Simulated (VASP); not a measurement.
Crystal: SiB.

```
CELL_PARAMETERS angstrom
1.61000 -4.26000 0.00000
1.61000 4.26000 0.00000
0.00000 0.00000 3.18000
ATOMIC_POSITIONS crystal
Si 0.14600 0.85400 0.25000
Si 0.85400 0.14600 0.75000
B 0.56000 0.44000 0.75000
B 0.44000 0.56000 0.25000
```

```yaml
Program: VASP 6.6.1
Task: relaxation of cell and atoms
Functional: PBE
Potentials_or_basis: VASP PAW PBE potentials, release 64 (Si, B)
Cutoff: 500 eV
k_mesh: 6 × 6 × 6
Occupations: gaussian, width 0.2 eV
Spin: no spin polarisation
```

At the start: pressure -10.1 GPa; volume 10.91 Å³/atom.

Problem. How do energy, volume and symmetry change on relaxing?

Solution. Over 22 steps the energy falls by 147.5 meV/atom and the volume is 10.36 Å³/atom (-5.0 %); space group Cmcm (No. 63, to 0.1 Å) before and after.

The path:
| step | energy change (eV) | largest force (eV/Å) | pressure (GPa) | volume (Å³) |
| --- | --- | --- | --- | --- |
| 1 | 0.0000 | 0.3329 | -10.06 | 43.62 |
| 2 | -0.2395 | 0.5186 | 2.78 | 39.40 |
| 3 | -0.2395 | 0.5207 | 2.91 | 39.37 |
| 4 | -0.3010 | 0.4358 | 1.35 | 39.69 |
| 5 | -0.3178 | 0.3184 | 0.87 | 39.91 |
| 6 | -0.3645 | 0.2868 | -0.43 | 40.26 |
| 7 | -0.3918 | 0.1822 | -1.17 | 40.60 |
| 8 | -0.4103 | 0.3783 | -0.75 | 41.25 |
| 9 | -0.4528 | 0.5727 | 0.66 | 41.40 |
| 10 | -0.4749 | 0.7791 | 1.79 | 41.46 |
| 11 | -0.4491 | 1.3389 | 4.73 | 41.53 |
| 12 | -0.4826 | 0.9293 | 2.52 | 41.49 |
| 13 | -0.5191 | 0.9028 | 2.37 | 41.85 |
| 14 | -0.5224 | 0.8468 | 2.36 | 41.98 |
| 15 | -0.5514 | 0.5699 | 0.86 | 42.28 |
| 16 | -0.5677 | 0.2052 | -1.12 | 42.75 |
| 17 | -0.5722 | 0.1925 | -0.95 | 42.60 |
| 18 | -0.5807 | 0.1451 | -0.37 | 42.15 |
| 19 | -0.5768 | 0.2050 | 1.17 | 41.25 |
| 20 | -0.5822 | 0.1708 | 0.13 | 41.83 |
| 21 | -0.5869 | 0.1422 | 0.20 | 41.68 |
| 22 | -0.5902 | 0.0788 | 0.39 | 41.42 |

Final structure:
```yaml
crystal:
  lattice:
    - [1.89744, -3.70706, 0.00000]
    - [1.89744, 3.70706, 0.00000]
    - [0.00000, 0.00000, 2.94459]
  atoms:
    - { symbol: Si, position: [0.15623, 0.84377, 0.25000] }
    - { symbol: Si, position: [0.84377, 0.15623, 0.75000] }
    - { symbol: B, position: [0.55920, 0.44080, 0.75000] }
    - { symbol: B, position: [0.44080, 0.55920, 0.25000] }
```

Caveat: the relaxation stopped at a loose force limit of 0.08 eV/Å, so its end isn't a converged minimum.

The PBE cell relaxation behind this (4 atoms in its input) took 5.2 min of wall time on one MPI rank of Intel Xeon (Emerald Rapids). The command was `mpirun -np 1 vasp_std > vasp.out`. The host was shared, so the time is rough.
